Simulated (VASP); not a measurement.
# Si (a cell with a defect) in VASP: a series of runs

The runs below take Si (a cell with a defect) through relaxation of the atoms, with PBE.

All numbers are computed with VASP 6.6.1; they aren't measurements. Logs are shortened: lines on timing, memory, paths and dates and some standing lists are left out, and cuts for length are marked.

### 1 The cell of the first run

The cell holds a defect, 17 atoms: a = 7.679 Å, b = 7.679 Å, c = 7.679 Å, α = 60.00°, β = 60.00°, γ = 60.00°.

### 2 Relaxation of the atoms, PBE

File INCAR:

```
ALGO = Normal ; EDIFF = 1E-6
EDIFFG = -0.03 ; ENCUT = 520
GGA = PE ; IBRION = 2
ISIF = 2 ; ISMEAR = 0
LASPH = T ; LCHARG = F
LREAL = Auto ; LWAVE = F
NELM = 60 ; NSW = 80
PREC = Accurate ; SIGMA = 0.02
```

File KPOINTS:

```
k-points
0
Gamma
  2 2 2
```

File POSCAR:

```
Si
1.0
    0.0000000000      5.4300000000      5.4300000000
    5.4300000000      0.0000000000      5.4300000000
    5.4300000000      5.4300000000      0.0000000000
Si
17
Direct
    0.0000000000      0.0000000000      0.0000000000
    0.1250000000      0.1250000000      0.1250000000
    0.0000000000      0.0000000000      0.5000000000
    0.1250000000      0.1250000000      0.6250000000
    0.0000000000      0.5000000000      0.0000000000
    0.1250000000      0.6250000000      0.1250000000
    0.0000000000      0.5000000000      0.5000000000
    0.1250000000      0.6250000000      0.6250000000
    0.5000000000      0.0000000000      0.0000000000
    0.6250000000      0.1250000000      0.1250000000
    0.5000000000      0.0000000000      0.5000000000
    0.6250000000      0.1250000000      0.6250000000
    0.5000000000      0.5000000000      0.0000000000
    0.6250000000      0.6250000000      0.1250000000
    0.5000000000      0.5000000000      0.5000000000
    0.6250000000      0.6250000000      0.6250000000
    0.8765571000      0.3750169000      0.3709116000
```

Potentials or basis: VASP PAW PBE potentials, release 64 (Si).

Run with:

```bash
$ cat potpaw_PBE.64/Si/POTCAR > POTCAR
$ mpirun -np 1 vasp_std > vasp.out
```

OUTCAR:

```text
EDIFF = 1E-6
   EDIFFG = -0.03
   ENCUT = 520
   GGA = PE
   IBRION = 2
   ISIF = 2
   ISMEAR = 0
   LASPH = T
   LREAL = Auto
   NELM = 60
   NSW = 80
   PREC = Accurate

 ion  position               nearest neighbor table
   1  0.000  0.000  0.000-   2 2.35   4 2.35   6 2.35  10 2.35
   2  0.125  0.125  0.125-   1 2.35   3 2.35   5 2.35   9 2.35  17 2.69
   3  0.000  0.000  0.500-   2 2.35   4 2.35   8 2.35  12 2.35  17 2.35
   4  0.125  0.125  0.625-   1 2.35   3 2.35   7 2.35  11 2.35  17 2.73
   5  0.000  0.500  0.000-  17 2.33   6 2.35   8 2.35  14 2.35   2 2.35
   6  0.125  0.625  0.125-   1 2.35   5 2.35   7 2.35  13 2.35  17 2.71
   7  0.000  0.500  0.500-   4 2.35   6 2.35   8 2.35  16 2.35  17 2.37
   8  0.125  0.625  0.625-   3 2.35   5 2.35   7 2.35  15 2.35
   9  0.500  0.000  0.000-   2 2.35  10 2.35  12 2.35  14 2.35
  10  0.625  0.125  0.125-   1 2.35   9 2.35  11 2.35  13 2.35
  11  0.500  0.000  0.500-   4 2.35  10 2.35  12 2.35  16 2.35
  12  0.625  0.125  0.625-   3 2.35   9 2.35  11 2.35  15 2.35  17 2.72
  13  0.500  0.500  0.000-   6 2.35  10 2.35  14 2.35  16 2.35
  14  0.625  0.625  0.125-   5 2.35   9 2.35  13 2.35  15 2.35  17 2.70
  15  0.500  0.500  0.500-   8 2.35  12 2.35  14 2.35  16 2.35  17 2.36
  16  0.625  0.625  0.625-   7 2.35  11 2.35  13 2.35  15 2.35  17 2.74
  17  0.877  0.375  0.371-   5 2.33   3 2.35  15 2.36   7 2.37   2 2.69  14 2.70   6 2.71  12 2.72
                             4 2.73  16 2.74

  LATTYP: Found a face centered cubic cell.
 ALAT       =    10.8600000000

  Lattice vectors:

 A1 = (   0.0000000000,   5.4300000000,   5.4300000000)
 A2 = (   5.4300000000,   0.0000000000,   5.4300000000)
 A3 = (   5.4300000000,   5.4300000000,   0.0000000000)

Analysis of symmetry for initial positions (statically):
=====================================================================
 Subroutine PRICEL returns:
 Original cell was already a primitive cell.

 Routine SETGRP: Setting up the symmetry group for a
 face centered cubic supercell.

 Subroutine GETGRP returns: Found  1 space group operations
 (whereof  1 operations were pure point group operations)
 out of a pool of 48 trial point group operations.

The static configuration has the point symmetry C_1 .

Analysis of symmetry for dynamics (positions and initial velocities):
=====================================================================
 Subroutine PRICEL returns:
 Original cell was already a primitive cell.

 Routine SETGRP: Setting up the symmetry group for a
 face centered cubic supercell.

 Subroutine GETGRP returns: Found  1 space group operations
 (whereof  1 operations were pure point group operations)
 out of a pool of 48 trial point group operations.

The dynamic configuration has the point symmetry C_1 .

 Subroutine INISYM returns: Found  1 space group operations
 (whereof  1 operations are pure point group operations),
 and found     1 'primitive' translations

----------------------------------------------------------------------------------------

                                     Primitive cell

  volume of cell :     320.2060

  direct lattice vectors                    reciprocal lattice vectors
     0.000000000  5.430000000  5.430000000    -0.092081031  0.092081031  0.092081031
     5.430000000  0.000000000  5.430000000     0.092081031 -0.092081031  0.092081031
     5.430000000  5.430000000  0.000000000     0.092081031  0.092081031 -0.092081031

  length of vectors
     7.679179644  7.679179644  7.679179644     0.159489025  0.159489025  0.159489025

  position of ions in fractional coordinates (direct lattice)
     0.000000000  0.000000000  0.000000000
     0.125000000  0.125000000  0.125000000
     0.000000000  0.000000000  0.500000000
     0.125000000  0.125000000  0.625000000
     0.000000000  0.500000000  0.000000000
     0.125000000  0.625000000  0.125000000
[... 9 lines left out ...]
     0.625000000  0.625000000  0.625000000
     0.876557100  0.375016900  0.370911600

  ion indices of the primitive-cell ions
   primitive index   ion index
                 1           1
                 2           2
                 3           3
                 4           4
                 5           5
                 6           6
[... 9 lines left out ...]
                16          16
                17          17

----------------------------------------------------------------------------------------

 KPOINTS: k-points

Automatic generation of k-mesh.
 Grid dimensions read from file:
 generate k-points for:    2    2    2

 Generating k-lattice:

  Cartesian coordinates                     Fractional coordinates (reciprocal lattice)
    -0.046040516  0.046040516  0.046040516     0.500000000  0.000000000  0.000000000
     0.046040516 -0.046040516  0.046040516     0.000000000  0.500000000  0.000000000
     0.046040516  0.046040516 -0.046040516     0.000000000  0.000000000  0.500000000

  Length of vectors
     0.079744512  0.079744512  0.079744512

  Shift w.r.t. Gamma in fractional coordinates (k-lattice)
     0.000000000  0.000000000  0.000000000

 Subroutine IBZKPT returns following result:
 ===========================================

 Found      8 irreducible k-points:

 Following reciprocal coordinates:
            Coordinates               Weight
  0.000000  0.000000  0.000000      1.000000
  0.500000  0.000000  0.000000      1.000000
  0.000000  0.500000  0.000000      1.000000
  0.000000  0.000000  0.500000      1.000000
  0.500000  0.500000  0.500000      1.000000
  0.500000  0.500000  0.000000      1.000000
  0.000000  0.500000  0.500000      1.000000
  0.500000  0.000000  0.500000      1.000000
   k-points           NKPTS =      8   k-points in BZ     NKDIM =      8   number of bands    NBANDS=     43
   number of dos      NEDOS =    301   number of ions     NIONS =     17
   total plane-waves  NPLWV = 216000
   dimension x,y,z NGX =    60 NGY =   60 NGZ =   60
   dimension x,y,z NGXF=   120 NGYF=  120 NGZF=  120
   ions per type =              17
   NGX,Y,Z   is equivalent  to a cutoff of  12.99, 12.99, 12.99 a.u.
   NGXF,Y,Z  is equivalent  to a cutoff of  25.98, 25.98, 25.98 a.u.
 SYSTEM =  unknown system
   PREC   = accura    normal or accurate (medium, high low for compatibility)
   ISTART =      0    job   : 0-new  1-cont  2-samecut
   ICHARG =      2    charge: 1-file 2-atom 10-const
   ISPIN  =      1    spin polarized calculation?
   LNONCOLLINEAR =      F non collinear calculations
   LSORBIT =      F    spin-orbit coupling
   LASPH  =      T    aspherical Exc in radial PAW
   ENCUT  =  520.0 eV  38.22 Ry    6.18 a.u.  14.28 14.28 14.28*2*pi/ulx,y,z
   NELM   =     60;   NELMIN=  2; NELMDL= -5     # of ELM steps
   EDIFF  = 0.1E-05   stopping-criterion for ELM
   LREAL  =      T    real-space projection
   EDIFFG = -.3E-01   stopping-criterion for IOM
   NSW    =     80    number of steps for IOM
   IBRION =      2    ionic relax: 0-MD 1-quasi-New 2-CG
   NFREE  =      1    steps in history (QN), initial steepest desc. (CG)
   ISIF   =      2    stress and relaxation
   ISYM   =      2    0-nonsym 1-usesym 2-fastsym
   POTIM  = 0.5000    time-step for ionic-motion
   TEBEG  =    0.0;   TEEND  =   0.0 temperature during run
   PSTRESS=    0.0 pullay stress
   NELECT =      68.0000    total number of electrons
   NUPDOWN=      -1.0000    fix difference up-down
   EMIN   =  10.00;   EMAX   =-10.00  energy-range for DOS
   EFERMI =   0.00;   METHOD = LEGACY
   ISMEAR =     0;   SIGMA  =   0.02  broadening in eV -4-tet -1-fermi 0-gaus
   EFERMI_NEDOS =   21; number of points for ismear=-14 and -15
   IALGO  =     38    algorithm
   IMIX   =      4    mixing-type and parameters
     AMIX     =   0.40;   BMIX     =  1.00
     AMIX_MAG =   1.60;   BMIX_MAG =  1.00
  volume/ion in A,a.u.               =      18.84       127.11
  Fermi-wavevector in a.u.,A,eV,Ry     =   0.976715  1.845724 12.979587  0.953973
  Thomas-Fermi vector in A             =   2.107356
   LORBIT       =      0    0 simple, 1 ext, 2 COOP (PROOUT), +10 PAW based schemes
   GGA     = PE    functional components
   LHFCALC =     F    Hartree Fock is set to
   AEXX    =    0.0000 exact exchange contribution
   IVDW    =     0    specifies the selected vdW correction
   LEPSILON=     F    determine dielectric tensor
   LRPA    =     F    only Hartree local field effects (RPA)
 conjugate gradient relaxation of ions
 non-spin polarized calculation
 Gauss-broadening in eV      SIGMA  =   0.02
  energy-cutoff  :      520.00
  volume of cell :      320.21
 maximum number of plane-waves:      8646
 NGX is ok and might be reduce to    60

--------------------------------------- Ionic step        1  -------------------------------------------

 number of electron      68.0000003 magnetization

 Free energy of the ion-electron system (eV)
  ---------------------------------------------------
  ext. energy  EPLUGINS =         0.00000000
  ---------------------------------------------------
  free energy    TOTEN  =       -87.86789973 eV

  energy without entropy =      -87.86404345  energy(sigma->0) =      -87.86597159

------------------------ aborting loop because EDIFF is reached ----------------------------------------

  FORCE on cell =-STRESS in cart. coord.  units (eV):
  Direction    XX          YY          ZZ          XY          YZ          ZX
  --------------------------------------------------------------------------------------
  -------------------------------------------------------------------------------------
  Total       11.6525198     11.6421345     11.6390915      0.1144493     -0.2856028     -0.1790971
  in kB       58.3043488     58.2523849     58.2371588      0.5726568     -1.4290373     -0.8961273
  external PRESSURE =      58.2646308 kB  Pullay stress =       0.0000000 kB

 VOLUME and BASIS-vectors are now :
 -----------------------------------------------------------------------------
  energy-cutoff  :      520.00
  volume of cell :      320.21
      direct lattice vectors                 reciprocal lattice vectors
     0.000000000  5.430000000  5.430000000    -0.092081031  0.092081031  0.092081031
     5.430000000  0.000000000  5.430000000     0.092081031 -0.092081031  0.092081031
     5.430000000  5.430000000  0.000000000     0.092081031  0.092081031 -0.092081031
[... 222 lines left out ...]
      6.81821      6.78748      6.78746         0.007582     -0.002515      0.002143
      4.06287      6.78153      6.79117         0.040284      0.025632     -0.017103
 -----------------------------------------------------------------------------------
    total drift:                                0.009133      0.004567     -0.002188

  FREE ENERGIE OF THE ION-ELECTRON SYSTEM (eV)
  ---------------------------------------------------
  free  energy   TOTEN  =       -87.9898342959 eV

  energy  without entropy=      -87.9859777630  energy(sigma->0) =      -87.98790603

--------------------------------------- Ionic step        6  -------------------------------------------

 number of electron      68.0000001 magnetization

 Free energy of the ion-electron system (eV)
  ---------------------------------------------------
  ext. energy  EPLUGINS =         0.00000000
  ---------------------------------------------------
  free energy    TOTEN  =       -87.99013554 eV

  energy without entropy =      -87.98627899  energy(sigma->0) =      -87.98820727

 E-fermi :   6.9201     XC(G=0):  -9.6742

 val. band max:        6.6777119509   @ k =   0.0000   0.0000   0.0000
 cond. band min:       6.9261478338   @ k =   0.5000   0.5000   0.0000
 fundamental gap:      0.2484358829
 Fermi energy:         6.9200825461

 k-point     1 :       0.0000    0.0000    0.0000
  band No.  band energies     occupation
      1      -6.3192      2.00000
      2      -3.7738      2.00000
      3      -3.6288      2.00000
      4      -3.6280      2.00000
      5      -3.6277      2.00000
      6      -2.8071      2.00000
[... 383 lines left out ...]
      8.12215      2.73830      5.40676        -0.008370     -0.000419     -0.000878
      4.07218      4.10480      1.35748        -0.001407     -0.002741     -0.003015
      8.11849      5.40332      2.74175         0.000577      0.002416     -0.003478
      4.07197      1.35706      4.10536        -0.005780     -0.006302     -0.003366
[... 9 lines left out ...]
      6.81956      6.78734      6.78754        -0.002615     -0.000420     -0.001336
      4.06520      6.78299      6.79023         0.013063      0.008142     -0.004459
 -----------------------------------------------------------------------------------
    total drift:                                0.008284      0.004564     -0.002318

  FREE ENERGIE OF THE ION-ELECTRON SYSTEM (eV)
  ---------------------------------------------------
  free  energy   TOTEN  =       -87.9901355438 eV

  energy  without entropy=      -87.9862789932  energy(sigma->0) =      -87.98820727

 reached required accuracy - stopping structural energy minimisation
```

It took 5.6 min on 1 thread of Intel Xeon 6975P-C (Granite Rapids), shared host; peak memory 0.51 GiB.

What came out:

- Free energy: -87.9901 eV
- Energy gained by relaxing: 7.2 meV/atom
- Ionic steps: 6
- Pressure after relaxing: 5.4 GPa
- Largest force after relaxing: 0.016 eV/Å
- Band gap on the k mesh: zero (bands 34 and 35 overlap by 0.25 eV)

Forces on the atoms (eV/Å):
```
Si   0.000  0.002  0.001
Si   0.004 -0.004  0.004
Si  -0.008  0.000 -0.001
Si  -0.001 -0.003 -0.003
Si   0.001  0.002 -0.003
Si  -0.006 -0.006 -0.003
Si   0.002  0.004  0.009
Si   0.003  0.002 -0.001
Si  -0.001 -0.002 -0.003
Si   0.000  0.000  0.000
Si  -0.002 -0.002  0.002
Si   0.000  0.002  0.003
Si   0.002  0.001  0.000
Si  -0.005  0.004  0.006
Si   0.000 -0.008 -0.003
Si  -0.003  0.000 -0.001
Si   0.013  0.008 -0.004
```

Step by step:
```csv
step,energy change (eV),largest force (eV/Å),pressure (GPa)
1,0.0000,1.0320,5.83
2,-0.1192,0.1117,5.36
3,-0.1198,0.1388,5.34
4,-0.1218,0.0414,5.34
5,-0.1219,0.0507,5.34
6,-0.1222,0.0160,5.35
```

Final structure:
```
Si
1.0
     0.00000    5.43000    5.43000
     5.43000    0.00000    5.43000
     5.43000    5.43000    0.00000
Si
17
Cartesian
  0.0046 5.4245 5.4250
  1.3243 1.3572 1.3578
  8.1222 2.7383 5.4068
  4.0722 4.1048 1.3575
  8.1185 5.4033 2.7418
  4.0720 1.3571 4.1054
  5.4511 2.7361 2.7359
  6.7824 4.0693 4.0745
  0.0048 2.7200 2.7205
  1.3577 4.0726 4.0724
  2.7102 5.4254 2.7195
  4.0722 6.7874 4.0401
  2.7096 2.7196 5.4253
  4.0720 4.0395 6.7879
  5.4520 5.4083 5.4081
  6.8196 6.7873 6.7875
  4.0652 6.7830 6.7902
```

Levels at points of the mesh, in eV from the Fermi level:
```csv
k point,band 32,band 33,band 34,band 35,band 36,band 37
"(0.00, 0.00, 0.00)",-0.83,-0.83,-0.25,-0.25,-0.24,0.08
"(0.50, 0.00, 0.00)",-1.44,-1.44,-0.35,0.52,0.53,0.89
"(0.00, 0.50, 0.00)",-1.44,-1.44,-0.35,0.52,0.53,0.89
"(0.00, 0.00, 0.50)",-1.44,-1.44,-0.35,0.53,0.53,0.89
"(0.50, 0.50, 0.50)",-1.44,-1.44,-0.35,0.52,0.53,0.89
"(0.50, 0.50, 0.00)",-1.90,-1.00,0.01,0.71,1.02,1.02
"(0.00, 0.50, 0.50)",-1.90,-1.00,0.01,0.71,1.01,1.02
"(0.50, 0.00, 0.50)",-1.90,-1.00,0.01,0.71,1.01,1.02
```

Caveat: the k points lie up to 0.50 Å⁻¹ apart.

### 3 Relaxation of the atoms, PBE

File INCAR:

```
SYSTEM = Si
PREC = Accurate
ENCUT = 520
EDIFF = 1E-7
ISMEAR = 0
SIGMA = 0.02
LREAL = Auto
LASPH = .True.
NELM = 100
ALGO = Normal
ISIF = 2
LWAVE = .False.
LCHARG = .False.
GGA = PE
IBRION = 2
NSW = 80
EDIFFG = -0.03
```

File KPOINTS:

```
regular mesh
0
Gamma
  2 2 2
  0 0 0
```

Changes to POSCAR since step 2:

```diff
@@ -24,2 +24,2 @@
     0.6250000000      0.6250000000      0.6250000000
-    0.8765571000      0.3750169000      0.3709116000
+    1.2527390800      0.2513868400      0.2391715100
```

Potentials or basis: VASP PAW PBE potentials, release 64 (Si).

Run with:

```bash
$ cat potpaw_PBE.64/Si/POTCAR > POTCAR
$ mpirun -np 1 vasp_std > vasp.out
```

Run time: 7.1 min. Hardware: 1 thread of Intel Xeon 6975P-C (Granite Rapids), shared host; peak memory 0.52 GiB.

The run converged. Its results:

```
Free energy                  : -87.9895 eV
Energy gained by relaxing    : 8.3 meV/atom
Ionic steps                  : 7
Pressure after relaxing      : 5.3 GPa
Largest force after relaxing : 0.029 eV/Å
Band gap on the k mesh       : zero (bands 34 and 35 overlap by 0.25 eV)
```

Forces in eV/Å, atoms in the order of the input:
```
Si   0.008  0.008 -0.008
Si  -0.006 -0.005  0.011
Si  -0.016 -0.016  0.008
Si   0.015  0.016 -0.019
Si  -0.001  0.012 -0.008
Si  -0.003 -0.017  0.013
Si  -0.008 -0.010  0.013
Si   0.003  0.005 -0.002
Si   0.013  0.000 -0.007
Si  -0.016 -0.004  0.011
Si  -0.010 -0.007  0.014
Si   0.004  0.004 -0.004
Si   0.004  0.006 -0.010
Si  -0.007 -0.007  0.008
Si   0.003  0.002  0.000
Si   0.000  0.000 -0.008
Si   0.016  0.014 -0.010
```

The path:
| step | energy change (eV) | largest force (eV/Å) | pressure (GPa) |
| --- | --- | --- | --- |
| 1 | 0.0000 | 1.1505 | 5.84 |
| 2 | -0.1350 | 0.1805 | 5.35 |
| 3 | -0.1354 | 0.1868 | 5.33 |
| 4 | -0.1394 | 0.1014 | 5.33 |
| 5 | -0.1396 | 0.1043 | 5.33 |
| 6 | -0.1407 | 0.0459 | 5.34 |
| 7 | -0.1408 | 0.0289 | 5.34 |

Final structure:
```
Si
1.0
     0.00000    5.43000    5.43000
     5.43000    0.00000    5.43000
     5.43000    5.43000    0.00000
Si
17
Direct
  0.00069 0.00037 0.99731
  0.12230 0.12231 0.12247
  0.99699 0.99698 0.50274
  0.12377 0.12377 0.62868
  0.99688 0.50308 0.99677
  0.12276 0.63162 0.12290
  0.99702 0.50312 0.50280
  0.12629 0.62463 0.62437
  0.50312 0.99686 0.99676
  0.63194 0.12265 0.12279
  0.50316 0.99700 0.50278
  0.62463 0.12632 0.62435
  0.50315 0.50311 0.99679
  0.62445 0.62443 0.12661
  0.49996 0.49997 0.50013
  0.62470 0.62468 0.62442
  0.25091 0.25051 0.24649
```

Levels at points of the mesh, in eV from the Fermi level:
```
           k point  band 30  band 31  band 32  band 33  band 34  band 35  band 36  band 37  band 38  band 39
(0.00, 0.00, 0.00)    -1.76    -0.83    -0.83    -0.83    -0.26    -0.24    -0.24     0.08     0.08     0.40
(0.50, 0.00, 0.00)    -1.59    -1.57    -1.44    -1.44    -0.35     0.52     0.54     0.89     0.89     1.28
(0.00, 0.50, 0.00)    -1.59    -1.57    -1.44    -1.44    -0.35     0.52     0.54     0.89     0.89     1.28
(0.00, 0.00, 0.50)    -1.59    -1.58    -1.44    -1.44    -0.35     0.52     0.53     0.89     0.89     1.28
(0.50, 0.50, 0.50)    -1.59    -1.58    -1.44    -1.44    -0.35     0.52     0.54     0.88     0.89     1.28
(0.50, 0.50, 0.00)    -2.04    -2.03    -1.90    -1.00     0.01     0.71     1.01     1.02     1.14     1.89
(0.00, 0.50, 0.50)    -2.04    -2.03    -1.90    -1.00     0.01     0.71     1.01     1.02     1.14     1.89
(0.50, 0.00, 0.50)    -2.04    -2.03    -1.90    -1.00     0.01     0.71     1.01     1.02     1.14     1.89
```

Caveat: the k points lie up to 0.50 Å⁻¹ apart.

The gap in the log of VASP goes by the Fermi energy; the results here count the filled bands.